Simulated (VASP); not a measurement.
Input of a VASP 6.6.1 run:

The input INCAR:

```
PREC = Accurate
ENCUT = 600
EDIFF = 1E-6
ISMEAR = 0
SIGMA = 0.2
LREAL = False
LASPH = True
NELM = 120
ALGO = Normal
ISIF = 2
LWAVE = False
LCHARG = True
GGA = PE
LELF = True
LVHAR = True
NBANDS = 26
GGA_COMPAT = False
```

The input KPOINTS:

```
regular mesh
0
Gamma
  6 6 6
```

Contents of POSCAR:

```
Sc2AlN2
1.0
   -1.6020082972      1.6020082972      6.0967574711
    1.6020082972     -1.6020082972      6.0967574711
    1.6020082972      1.6020082972     -6.0967574711
Sc Al N
2 1 2
Direct
    0.3450721610      0.3450721610      0.0000000000
    0.6660079538      0.6660079538      0.0000000000
    0.0055391091      0.0055391091      0.0000000000
    0.8448029062      0.8448029062      0.0000000000
    0.1662748699      0.1662748699      0.0000000000
```

Potentials or basis: VASP PAW PBE potentials, release 64 (Sc_sv, Al, N).

Launch:

```sh
$ cat potpaw_PBE.64/Sc_sv/POTCAR potpaw_PBE.64/Al/POTCAR potpaw_PBE.64/N/POTCAR > POTCAR
$ mpirun -np 1 vasp_std > vasp.out
```

Q: Estimate the pressure.

A: 0.6 GPa.

Q: What does it give for the band gap on the k mesh?

A: Zero (an odd number of electrons rules out a gap without spin polarisation).

Forces on the atoms (eV/Å):
```
Sc   0.000  0.000  0.036
Sc   0.000  0.000 -0.036
Al   0.000  0.000  0.000
N    0.000  0.000  0.034
N    0.000  0.000 -0.034
```

Timing: the PBE single point behind this (5 atoms in its input) took 5.7 min (wall time) on one MPI rank of Intel Xeon 8481C. The host was shared with other jobs, which can slow a run.
